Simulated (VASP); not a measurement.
# Br (Pm-3m) in VASP: further runs, part 2 of 2

VASP 6.6.1.

### Step 3. Relaxation of cell and atoms, LDA, target pressure 35 GPa, at which the enthalpy is minimised

This run uses another cell than the first one, of 17.20 Å³/atom.

Contents of INCAR:

```
ALGO = Normal
EDIFF = 1E-7
EDIFFG = -0.005
ENCUT = 500
GGA = CA
GGA_COMPAT = F
IBRION = 2
ISIF = 3
ISMEAR = -1
LASPH = T
LCHARG = F
LREAL = F
LWAVE = F
NELM = 120
NELMIN = 4
NSW = 60
PREC = Accurate
PSTRESS = 350.0
SIGMA = 0.1
```

Contents of KPOINTS:

```
k-points
0
Gamma
  14 14 14
```

Contents of POSCAR:

```
Br
1.0
    2.5810907904      0.0000000000      0.0000000000
    0.0000000000      2.5810907904      0.0000000000
    0.0000000000      0.0000000000      2.5810907904
Br
1
Direct
    0.0000000000      0.0000000000      0.0000000000
```

Potentials or basis: VASP PAW LDA potentials, release 64 (Br).

On the command line:

```
$ cat potpaw_LDA.64/Br/POTCAR > POTCAR
$ mpirun -np 1 vasp_std > vasp.out
```

OUTCAR:

```text
EDIFF = 1E-7
   EDIFFG = -0.005
   ENCUT = 500
   GGA = CA
   IBRION = 2
   ISIF = 3
   ISMEAR = -1
   LASPH = T
   LREAL = F
   NELM = 120
   NELMIN = 4
   NSW = 60
   PREC = Accurate
   PSTRESS = 350.0

 ion  position               nearest neighbor table
   1  0.000  0.000  0.000-

  LATTYP: Found a simple cubic cell.
 ALAT       =     2.5810907904

  Lattice vectors:

 A1 = (   2.5810907904,   0.0000000000,   0.0000000000)
 A2 = (   0.0000000000,   2.5810907904,   0.0000000000)
 A3 = (   0.0000000000,   0.0000000000,   2.5810907904)

Analysis of symmetry for initial positions (statically):
=====================================================================
 Subroutine PRICEL returns:
 Original cell was already a primitive cell.

 Routine SETGRP: Setting up the symmetry group for a
 simple cubic supercell.

 Subroutine GETGRP returns: Found 48 space group operations
 (whereof 48 operations were pure point group operations)
 out of a pool of 48 trial point group operations.

The static configuration has the point symmetry O_h .

Analysis of symmetry for dynamics (positions and initial velocities):
=====================================================================
 Subroutine PRICEL returns:
 Original cell was already a primitive cell.

 Routine SETGRP: Setting up the symmetry group for a
 simple cubic supercell.

 Subroutine GETGRP returns: Found 48 space group operations
 (whereof 48 operations were pure point group operations)
 out of a pool of 48 trial point group operations.

The dynamic configuration has the point symmetry O_h .

 Subroutine INISYM returns: Found 48 space group operations
 (whereof 48 operations are pure point group operations),
 and found     1 'primitive' translations

----------------------------------------------------------------------------------------

                                     Primitive cell

  volume of cell :      17.1953

  direct lattice vectors                    reciprocal lattice vectors
     2.581090790  0.000000000  0.000000000     0.387433098  0.000000000  0.000000000
     0.000000000  2.581090790  0.000000000     0.000000000  0.387433098  0.000000000
     0.000000000  0.000000000  2.581090790     0.000000000  0.000000000  0.387433098

  length of vectors
     2.581090790  2.581090790  2.581090790     0.387433098  0.387433098  0.387433098

  position of ions in fractional coordinates (direct lattice)
     0.000000000  0.000000000  0.000000000

  ion indices of the primitive-cell ions
   primitive index   ion index
                 1           1

----------------------------------------------------------------------------------------

 KPOINTS: k-points

Automatic generation of k-mesh.
 Grid dimensions read from file:
 generate k-points for:   14   14   14

 Generating k-lattice:

  Cartesian coordinates                     Fractional coordinates (reciprocal lattice)
     0.027673793  0.000000000  0.000000000     0.071428571  0.000000000  0.000000000
[... 41 lines left out ...]
   k-points           NKPTS =    120   k-points in BZ     NKDIM =    120   number of bands    NBANDS=      7
   number of dos      NEDOS =    301   number of ions     NIONS =      1
   total plane-waves  NPLWV =   8000
   dimension x,y,z NGX =    20 NGY =   20 NGZ =   20
   dimension x,y,z NGXF=    40 NGYF=   40 NGZF=   40
   ions per type =               1
   NGX,Y,Z   is equivalent  to a cutoff of  12.88, 12.88, 12.88 a.u.
   NGXF,Y,Z  is equivalent  to a cutoff of  25.76, 25.76, 25.76 a.u.
 SYSTEM =  unknown system
   PREC   = accura    normal or accurate (medium, high low for compatibility)
   ISTART =      0    job   : 0-new  1-cont  2-samecut
   ICHARG =      2    charge: 1-file 2-atom 10-const
   ISPIN  =      1    spin polarized calculation?
   LNONCOLLINEAR =      F non collinear calculations
   LSORBIT =      F    spin-orbit coupling
   LASPH  =      T    aspherical Exc in radial PAW
   ENCUT  =  500.0 eV  36.75 Ry    6.06 a.u.   4.71  4.71  4.71*2*pi/ulx,y,z
   NELM   =    120;   NELMIN=  4; NELMDL= -5     # of ELM steps
   EDIFF  = 0.1E-06   stopping-criterion for ELM
   LREAL  =      F    real-space projection
   EDIFFG = -.5E-02   stopping-criterion for IOM
   NSW    =     60    number of steps for IOM
   IBRION =      2    ionic relax: 0-MD 1-quasi-New 2-CG
   NFREE  =      1    steps in history (QN), initial steepest desc. (CG)
   ISIF   =      3    stress and relaxation
   ISYM   =      2    0-nonsym 1-usesym 2-fastsym
   POTIM  = 0.5000    time-step for ionic-motion
   TEBEG  =    0.0;   TEEND  =   0.0 temperature during run
   PSTRESS=  350.0 pullay stress
   NELECT =       7.0000    total number of electrons
   NUPDOWN=      -1.0000    fix difference up-down
   EMIN   =  10.00;   EMAX   =-10.00  energy-range for DOS
   EFERMI =   0.00;   METHOD = LEGACY
   ISMEAR =    -1;   SIGMA  =   0.10  broadening in eV -4-tet -1-fermi 0-gaus
   EFERMI_NEDOS =   21; number of points for ismear=-14 and -15
   IALGO  =     38    algorithm
   IMIX   =      4    mixing-type and parameters
     AMIX     =   0.40;   BMIX     =  1.00
     AMIX_MAG =   1.60;   BMIX_MAG =  1.00
  volume/ion in A,a.u.               =      17.20       116.04
  Fermi-wavevector in a.u.,A,eV,Ry     =   1.213308  2.292819 20.029343  1.472115
  Thomas-Fermi vector in A             =   2.348764
   LORBIT       =      0    0 simple, 1 ext, 2 COOP (PROOUT), +10 PAW based schemes
   GGA     = CA    functional components
   LHFCALC =     F    Hartree Fock is set to
   AEXX    =    0.0000 exact exchange contribution
   IVDW    =     0    specifies the selected vdW correction
   LEPSILON=     F    determine dielectric tensor
   LRPA    =     F    only Hartree local field effects (RPA)
 conjugate gradient relaxation of ions
 non-spin polarized calculation
  energy-cutoff  :      500.00
  volume of cell :       17.20
 maximum number of plane-waves:       461
 NGX is ok and might be reduce to    20

--------------------------------------- Ionic step        1  -------------------------------------------

 number of electron       7.0000002 magnetization

 Free energy of the ion-electron system (eV)
  ---------------------------------------------------
  ext. energy  EPLUGINS =         0.00000000
  ---------------------------------------------------
  free energy    TOTEN  =        -0.68605769 eV

  energy without entropy =       -0.66883880  energy(sigma->0) =       -0.67744825

------------------------ aborting loop because EDIFF is reached ----------------------------------------

  FORCE on cell =-STRESS in cart. coord.  units (eV):
  Direction    XX          YY          ZZ          XY          YZ          ZX
  --------------------------------------------------------------------------------------
  -------------------------------------------------------------------------------------
  Total        6.1815476      6.1815476      6.1815476     -0.0000000      0.0000000     -0.0000000
  in kB      575.9674698    575.9674698    575.9674698     -0.0000000      0.0000000     -0.0000000
  external PRESSURE =     225.9674698 kB  Pullay stress =     350.0000000 kB
[... 24 lines left out ...]
--------------------------------------- Ionic step        2  -------------------------------------------

 number of electron       6.9999996 magnetization

 E-fermi :   3.6163     XC(G=0):  -9.9342

 val. band max:        3.6041377195   @ k =   0.5000   0.3571   0.1429
 cond. band min:       3.6639652733   @ k =   0.3571   0.0714   0.0000
 fundamental gap:      0.0598275538
 Fermi energy:         3.6163427957

 k-point     1 :       0.0000    0.0000    0.0000
  band No.  band energies     occupation
      1     -13.6443      2.00000
      2       3.3909      1.81005
      3       3.3909      1.81005
      4       3.3909      1.81005
      5      10.1111      0.00000
      6      11.7534      0.00000
      7      11.7534      0.00000
[... 299 lines left out ...]
  energy  without entropy=       -1.2159504951  energy(sigma->0) =       -1.22636386

  enthalpy is  TOTEN    =         2.9524283934 eV   P V=        4.1892056252

[... ionic steps 4 to 16 ...]

--------------------------------------- Ionic step       17  -------------------------------------------

 number of electron       6.9999996 magnetization

------------------------ aborting loop because EDIFF is reached ----------------------------------------
[... 69 lines left out ...]
--------------------------------------- Ionic step       19  -------------------------------------------

 number of electron       6.9999996 magnetization

 Free energy of the ion-electron system (eV)
  ---------------------------------------------------
  ext. energy  EPLUGINS =         0.00000000
  ---------------------------------------------------
  free energy    TOTEN  =        -1.20212117 eV

  energy without entropy =       -1.18159056  energy(sigma->0) =       -1.19185587

 E-fermi :   7.0861     XC(G=0): -10.9896

 val. band max:        7.0733776559   @ k =   0.4286   0.3571   0.1429
 cond. band min:       7.1219029878   @ k =   0.3571   0.0714   0.0000
 fundamental gap:      0.0485253318
 Fermi energy:         7.0861040972

 k-point     1 :       0.0000    0.0000    0.0000
  band No.  band energies     occupation
      1     -12.6254      2.00000
      2       6.6971      1.95994
      3       6.6971      1.95994
      4       6.6971      1.95994
      5      14.2340      0.00000
      6      14.2340      0.00000
      7      14.3031      0.00000
[... 262 lines left out ...]
  energy  without entropy=       -1.1815905633  energy(sigma->0) =       -1.19185587

  enthalpy is  TOTEN    =         2.9516237498 eV   P V=        4.1537449175

 reached required accuracy - stopping structural energy minimisation
```

CONTCAR:

```text
Br
   1.00000000000000
     2.6690750584386755    0.0000000000000000   -0.0000000000000000
     0.0000000000000001    2.6690750584386755    0.0000000000000001
    -0.0000000000000000    0.0000000000000000    2.6690750584386755
  Br
     1
Direct
     0.0000000000000000    0.0000000000000000    0.0000000000000000

  0.00000000E+00  0.00000000E+00  0.00000000E+00
```

It took 39 s on 1 thread of Intel Xeon 8481C, shared host; peak memory 0.13 GiB.

What came out:

```
Free energy                                                : -1.2021 eV
Relaxed volume                                             : 19.01 Å³/atom
Relaxed cell                                               : a = 2.669 Å, b = 2.669 Å, c = 2.669 Å, α = 90.00°, β = 90.00°, γ = 90.00°
Space group after relaxing (to 0.1 Å)                      : Pm-3m (No. 221)
Energy change on relaxing (the run minimises the enthalpy) : -516.1 meV/atom
Ionic steps                                                : 19
Pressure after relaxing                                    : 35.0 GPa
Band gap on the k mesh                                     : zero (an odd number of electrons rules out a gap without spin polarisation)
```

Step by step:
| step | energy change (eV) | largest force (eV/Å) | pressure (GPa) | volume (Å³) |
| --- | --- | --- | --- | --- |
| 1 | 0.0000 | 0.0000 | 57.60 | 17.20 |
| 2 | -1.0684 | 0.0000 | 6.18 | 23.96 |
| 3 | -0.5507 | 0.0000 | 33.43 | 19.18 |
| 4 | -0.5193 | 0.0000 | 34.85 | 19.03 |
| 5 | -0.5110 | 0.0000 | 35.21 | 18.99 |
| 6 | -0.5111 | 0.0000 | 35.22 | 18.99 |
| 7 | -0.5115 | 0.0000 | 35.20 | 18.99 |
| 8 | -0.5115 | 0.0000 | 35.20 | 18.99 |
| 9 | -0.5115 | 0.0000 | 35.20 | 18.99 |
| 10 | -0.5115 | 0.0000 | 35.20 | 18.99 |
| 11 | -0.5115 | 0.0000 | 35.20 | 18.99 |
| 12 | -0.5116 | 0.0000 | 35.20 | 18.99 |
| 13 | -0.5117 | 0.0000 | 35.19 | 18.99 |
| 14 | -0.5119 | 0.0000 | 35.18 | 19.00 |
| 15 | -0.5123 | 0.0000 | 35.17 | 19.00 |
| 16 | -0.5132 | 0.0000 | 35.13 | 19.00 |
| 17 | -0.5148 | 0.0000 | 35.05 | 19.01 |
| 18 | -0.5182 | 0.0000 | 34.91 | 19.02 |
| 19 | -0.5161 | 0.0000 | 34.99 | 19.01 |

Final structure:
```
Br
1.0
     2.66908    0.00000    0.00000
     0.00000    2.66908    0.00000
     0.00000    0.00000    2.66908
Br
1
Direct
  0.00000 0.00000 0.00000
```

Caveat: the cell is relaxed towards a set pressure, so the run minimises the enthalpy, not the energy; an odd number of electrons without spin polarisation forces a metal; a magnetic or distorted state may lie lower.

### Step 4. Relaxation of cell and atoms, LDA, target pressure 35 GPa, at which the enthalpy is minimised

Contents of INCAR:

```
SYSTEM = Br
PREC = Accurate ; ENCUT = 500
EDIFF = 1E-7 ; ISMEAR = -1
SIGMA = 0.1 ; LREAL = .FALSE.
LASPH = .TRUE. ; NELM = 120
ALGO = Normal ; ISIF = 3
LWAVE = .FALSE. ; LCHARG = .FALSE.
IBRION = 2 ; NSW = 32
EDIFFG = -0.005 ; PSTRESS = 350.0
GGA_COMPAT = .FALSE. ; NELMIN = 4
```

Contents of KPOINTS:

```
Automatic mesh
0
G
  14 14 14
  0 0 0
```

Contents of POSCAR:

```
Br
1.0
    2.6676123583      0.0000000000      0.0000000000
    0.0000000000      2.6676123583      0.0000000000
    0.0000000000      0.0000000000      2.6676123583
Br
1
Direct
    0.0000000000      0.0000000000      0.0000000000
```

On the command line:

```
$ cat potpaw_LDA.64/Br/POTCAR > POTCAR
$ mpirun -np 1 vasp_std > vasp.out
```

It took 16 s on 1 thread of Intel Xeon 8481C, shared host; peak memory 0.13 GiB.

Results (log left out):

- Free energy: -1.2027 eV
- Relaxed volume: 19.02 Å³/atom
- Relaxed cell: a = 2.669 Å, b = 2.669 Å, c = 2.669 Å, α = 90.00°, β = 90.00°, γ = 90.00°
- Space group after relaxing (to 0.1 Å): Pm-3m (No. 221)
- Energy change on relaxing (the run minimises the enthalpy): -7.2 meV/atom
- Ionic steps: 3
- Pressure after relaxing: 35.0 GPa
- Band gap on the k mesh: zero (an odd number of electrons rules out a gap without spin polarisation)

Step by step:
```
step  energy change (eV)  largest force (eV/Å)  pressure (GPa)  volume (Å³)
   1              0.0000                0.0000           35.32        18.98
   2             -0.0229                0.0000           34.29        19.09
   3             -0.0072                0.0000           35.00        19.02
```

Final structure:
```
CELL_PARAMETERS angstrom
2.66915 0.00000 0.00000
0.00000 2.66915 0.00000
0.00000 0.00000 2.66915
ATOMIC_POSITIONS crystal
Br 0.00000 0.00000 0.00000
```

Levels at points of the mesh, in eV from the Fermi level:
```tsv
k point	band 2	band 3	band 4	band 5	band 6	band 7
(0.00, 0.00, 0.00)	-0.39	-0.39	-0.39	7.15	7.15	7.22
(0.50, 0.00, 0.00)	-9.41	1.10	1.10	9.50	11.36	12.36
(0.50, 0.50, 0.00)	-7.33	-7.33	1.83	2.44	13.30	15.94
(0.50, 0.50, 0.50)	-5.50	-5.50	-5.50	5.07	5.07	5.07
```

Caveat: the cell is relaxed towards a set pressure, so the run minimises the enthalpy, not the energy; an odd number of electrons without spin polarisation forces a metal; a magnetic or distorted state may lie lower.

### Step 5. Overview

```csv
task,cell,gap on the mesh (eV),pressure (GPa)
single point,"a = 2.668 Å, 1 atom",none,35.3
relaxation of cell and atoms,"relaxed to 35 GPa from a = 2.581 Å, 1 atom",none,35.0
relaxation of cell and atoms,"relaxed to 35 GPa from a = 2.668 Å, 1 atom",none,35.0
```

Alike in all rows: level LDA; potentials or basis VASP PAW LDA potentials, release 64 (Br); no spin polarisation; k mesh 14 × 14 × 14; cutoff (eV) 500; smearing fermi-dirac 0.1 eV.

Caveats: an odd number of electrons without spin polarisation forces a metal; a magnetic or distorted state may lie lower; the cell is relaxed towards a set pressure, so the run minimises the enthalpy, not the energy (at least some runs); the cell stands under pressure (at least some runs).

Total energies depend on the potentials used, so only differences within one code and one set of settings carry meaning.

The gap in the log of VASP goes by the Fermi energy; the results here count the filled bands.